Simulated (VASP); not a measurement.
Crystal: Ge3N4.

```xyz
14
Lattice="8.1287 0.0000 0.0000 -4.0643 7.0397 0.0000 0.0000 0.0000 3.1139" Properties=species:S:1:pos:R:3 pbc="T T T"
Ge   -1.4566    5.8367    2.3354
Ge    2.3456    1.6569    0.7785
Ge    4.3265    4.1798    0.7785
Ge   -0.2621    2.8599    2.3354
Ge    1.7187    5.3827    2.3354
Ge    5.5209    1.2029    0.7785
N     0.0000    4.6931    2.3354
N     4.0643    2.3466    0.7785
N     5.1841    4.7136    2.3354
N    -1.4900    6.8463    0.7785
N     2.6098    4.9069    0.7785
N     1.4546    2.1328    2.3354
N    -1.1197    2.3261    0.7785
N     5.5544    0.1933    2.3354
```

```yaml
Program: VASP 6.6.1
Task: relaxation of cell and atoms
Functional: PBEsol
Potentials_or_basis: VASP PAW PBE potentials, release 64 (Ge_d, N)
Cutoff: 600 eV
k_mesh: 6 × 6 × 8
Occupations: fermi-dirac, width 0.02 eV
Spin: no spin polarisation
```

At the start: pressure -5.4 GPa; volume 12.73 Å³/atom.

**Question.** Where does the relaxation end?

**Answer.** Over 23 steps the energy falls by 6.6 meV/atom and the volume is 12.35 Å³/atom (-3.0 %); space group P6_3/m (No. 176, to 0.1 Å) before and after.

The path:
```csv
step,energy change (eV),largest force (eV/Å),pressure (GPa),volume (Å³)
1,0.0000,0.0442,-5.44,178.19
2,0.0373,0.1179,7.26,167.27
3,-0.0903,0.0427,-0.05,173.08
4,-0.0903,0.0439,0.06,172.98
5,-0.0906,0.0493,0.07,172.94
6,-0.0906,0.0476,0.06,172.95
7,-0.0909,0.0392,0.02,172.98
8,-0.0915,0.0322,-0.12,173.07
9,-0.0910,0.0873,-0.41,173.25
10,-0.0916,0.0425,-0.21,173.12
11,-0.0918,0.0341,-0.15,173.05
12,-0.0922,0.0273,0.02,172.87
13,-0.0923,0.0287,0.08,172.80
14,-0.0924,0.0170,0.04,172.84
15,-0.0924,0.0182,-0.01,172.88
16,-0.0925,0.0100,-0.03,172.88
17,-0.0925,0.0100,-0.03,172.89
18,-0.0925,0.0106,-0.04,172.89
19,-0.0925,0.0102,-0.03,172.89
20,-0.0925,0.0068,0.03,172.86
21,-0.0925,0.0053,0.02,172.85
22,-0.0925,0.0028,0.06,172.83
23,-0.0925,0.0035,-0.02,172.87
```

Final structure:
```
CELL_PARAMETERS angstrom
8.04873 0.00000 0.00000
-4.02436 6.97040 0.00000
0.00000 0.00000 3.08133
ATOMIC_POSITIONS crystal
Ge 0.23723 0.83061 0.75000
Ge 0.40662 0.23723 0.25000
Ge 0.83061 0.59338 0.25000
Ge 0.16939 0.40662 0.75000
Ge 0.59338 0.76277 0.75000
Ge 0.76277 0.16939 0.25000
N 0.33333 0.66667 0.75000
N 0.66667 0.33333 0.25000
N 0.97427 0.66971 0.75000
N 0.30456 0.97427 0.25000
N 0.66971 0.69544 0.25000
N 0.33029 0.30456 0.75000
N 0.02573 0.33029 0.25000
N 0.69544 0.02573 0.75000
```

Caveat: the PAW data sets were made with another functional, which shifts forces and pressure a little.

Timing: the PBEsol cell relaxation behind this (14 atoms in its input) took 93 min on 4 MPI ranks of virtual AMD Turin. Command: `mpirun -np 4 vasp_std > vasp.out`. The host was shared, so the time is rough.
